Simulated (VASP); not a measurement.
Write the native input for VASP 6.6.1 that does the following.

- Task: single point
- Functional: LDA
- Potentials or basis: VASP PAW LDA potentials, release 64 (Pt, Pb_d)
- Cutoff: 520 eV
- k mesh: 10 × 10 × 7
- Occupations: fermi-dirac, width 0.05 eV
- Spin: no spin polarisation
- Dipole correction: no
- Further INCAR settings: ALGO = Normal; EDIFF = 1e-06; NBANDS = 32

The structure of PtPb lies in POSCAR:

```
PtPb
1.0
    4.2781474022      0.0000000000      0.0000000000
   -2.1390737011      3.7049843314      0.0000000000
    0.0000000000      0.0000000000      5.4921335034
Pt Pb
2 2
Direct
    0.3333333333      0.6666666667      0.2500000000
    0.6666666667      0.3333333333      0.7500000000
    0.0000000000      0.0000000000      0.0000000000
    0.0000000000      0.0000000000      0.5000000000
```

One way to write it, as run:

INCAR

```
PREC     = Accurate       # precision mode
ENCUT    = 520            # plane-wave cutoff, eV
EDIFF    = 1E-6           # SCF threshold, eV
ISMEAR   = -1             # smearing method
SIGMA    = 0.05           # smearing width, eV
LREAL    = F              # projectors in reciprocal space
LASPH    = T              # aspherical terms in the spheres
NELM     = 100            # most SCF steps
ALGO     = Normal         # electronic algorithm
ISIF     = 2              # what is computed and relaxed
LWAVE    = F              # write WAVECAR
LCHARG   = F              # write CHGCAR
GGA      = CA             # functional
NBANDS   = 32             # bands
```

KPOINTS

```
regular mesh
0
Gamma
  10 10 7
```

Potentials or basis: VASP PAW LDA potentials, release 64 (Pt, Pb_d).

Launch:

```sh
$ cat potpaw_LDA.64/Pt/POTCAR potpaw_LDA.64/Pb_d/POTCAR > POTCAR
$ mpirun -np 1 vasp_std > vasp.out
```

It gave:

```yaml
Pressure: 4.3 GPa
Band_gap_on_the_k_mesh: zero (bands 24 and 25 overlap by 2.76 eV)
```

Caveat: the stress differs along the axes, from -4 to 21 GPa; spin-orbit coupling is left out, which moves the levels of the heavy elements.

It took 2.7 min on 1 thread of Intel(R) Xeon(R) Platinum 8259CL CPU @ 2.50GHz (Skylake/Cascade Lake), on a shared host, peak memory 0.25 GiB.
